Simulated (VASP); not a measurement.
Here is a VASP 6.6.1 calculation.

Contents of INCAR:

```
SYSTEM = Bi3S2
PREC = Accurate
ENCUT = 600
EDIFF = 1E-6
ISMEAR = 0
SIGMA = 0.01
LREAL = .False.
LASPH = .True.
NELM = 100
ALGO = Normal
ISIF = 3
LWAVE = .False.
LCHARG = .False.
GGA = PE
IBRION = 2
NSW = 100
EDIFFG = -0.01
```

The input KPOINTS:

```
Automatic mesh
0
Gamma
  6 6 6
  0 0 0
```

File POSCAR:

```
Bi3S2
1.0
    4.4495773546      2.5689646835      2.2768402008
   -4.4495773546      2.5689646835      2.2768402008
    0.0000000000     -5.1379293669      2.2768402008
Bi S
3 2
Direct
    0.0000000000      0.5000000000      0.0000000000
    0.0000000000      0.0000000000      0.5000000000
    0.5000000000      0.0000000000      0.0000000000
    0.6869600143      0.6869600143      0.6869600143
    0.3130399857      0.3130399857      0.3130399857
```

Potentials or basis: VASP PAW PBE potentials, release 64 (Bi_d, S).

Command:

```console
$ cat potpaw_PBE.64/Bi_d/POTCAR potpaw_PBE.64/S/POTCAR > POTCAR
$ mpirun -np 1 vasp_std > vasp.out
```

Problem. What does it give for the relaxed cell?

Solution. a = 5.729 Å, b = 5.729 Å, c = 5.729 Å, α = 107.62°, β = 107.62°, γ = 107.62°.

Problem. What does it give for the relaxed volume?

Solution. 30.78 Å³/atom.

Problem. What does it give for the band gap on the k mesh?

Solution. Zero (an odd number of electrons rules out a gap without spin polarisation).

Final structure:
```xyz
5
Lattice="4.6237 2.6695 2.0781 -4.6237 2.6695 2.0781 0.0000 -5.3389 2.0781" Properties=species:S:1:pos:R:3 pbc="T T T"
Bi   -2.3118    1.3347    1.0391
Bi    0.0000   -2.6695    1.0391
Bi    2.3118    1.3347    1.0391
S     0.0000    0.0000    4.1954
S     0.0000    0.0000    2.0390
```

Caveat: spin-orbit coupling is left out, which moves the levels of the heavy elements.

The PBE cell relaxation behind this (5 atoms in its input) needed 21 min of wall time on one MPI rank of Intel Xeon 6975P-C (Granite Rapids). The host was shared, so the time is rough.
